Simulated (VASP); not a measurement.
## Sc2Ta3O: single point with PBE

The system is Sc2Ta3O.

```xyz
6
Lattice="-2.3217 2.3217 3.2436 2.3217 -2.3217 3.2436 2.3217 2.3217 -3.2436" Properties=species:S:1:pos:R:3 pbc="T T T"
Sc    0.0000    2.3217    0.0000
Sc    2.3217    0.0000    0.0000
Ta    0.0000    0.0000    1.5717
Ta    0.0000    0.0000    4.9154
Ta    0.0000    0.0000    0.0000
O     0.0000    0.0000    3.2436
```

The cell was generated, and may not be a known phase.

| Item | Value |
| --- | --- |
| Program | VASP 6.6.1 |
| Task | single point |
| Functional | PBE |
| Potentials or basis | VASP PAW PBE potentials, release 64 (Sc_sv, Ta_sv_GW, O) |
| Cutoff | 700 eV |
| k mesh | 6 × 6 × 6 |
| Occupations | gaussian, width 0.1 eV |
| Spin | no spin polarisation |

- Pressure: 356.9 GPa
- Largest force: 83.691 eV/Å
- Band gap on the k mesh: zero (an odd number of electrons rules out a gap without spin polarisation)

Forces in eV/Å, atoms in the order of the input:
```
Sc    0.000   0.000   0.000
Sc    0.000   0.000   0.000
Ta    0.000   0.000  83.691
Ta    0.000   0.000 -83.691
Ta    0.000   0.000   0.000
O     0.000   0.000   0.000
```

Stress tensor (GPa, compression positive):
```
 84.42   0.00   0.00
  0.00  84.42   0.00
  0.00   0.00 901.78
```

Levels at points of the mesh, in eV from the Fermi level:
| k point | band 31 | band 32 | band 33 | band 34 | band 35 | band 36 |
| --- | --- | --- | --- | --- | --- | --- |
| (0.00, 0.00, 0.00) | -2.02 | -1.31 | -1.31 | 1.94 | 2.37 | 2.86 |
| (0.50, 0.00, 0.00) | -2.63 | -1.99 | -1.01 | -0.82 | 0.18 | 1.19 |
| (0.50, 0.50, 0.00) | -2.17 | -2.15 | 0.34 | 0.47 | 0.60 | 1.10 |
| (0.50, 0.50, 0.50) | -2.65 | -2.12 | 0.62 | 1.20 | 1.20 | 1.60 |

It took 5.3 min on 1 thread of Intel(R) Xeon(R) Platinum 8375C CPU @ 2.90GHz (Ice Lake) (shared host), peak memory 0.32 GiB.

Caveat: atoms lie so close that the PAW spheres overlap strongly, which falsifies energies and pressures; the stress differs along the axes, from 84 to 902 GPa; spin-orbit coupling is left out, which moves the levels of the heavy elements; forces of over 1 eV/Å act on the atoms, so gaps and moduli don't describe the material at rest.
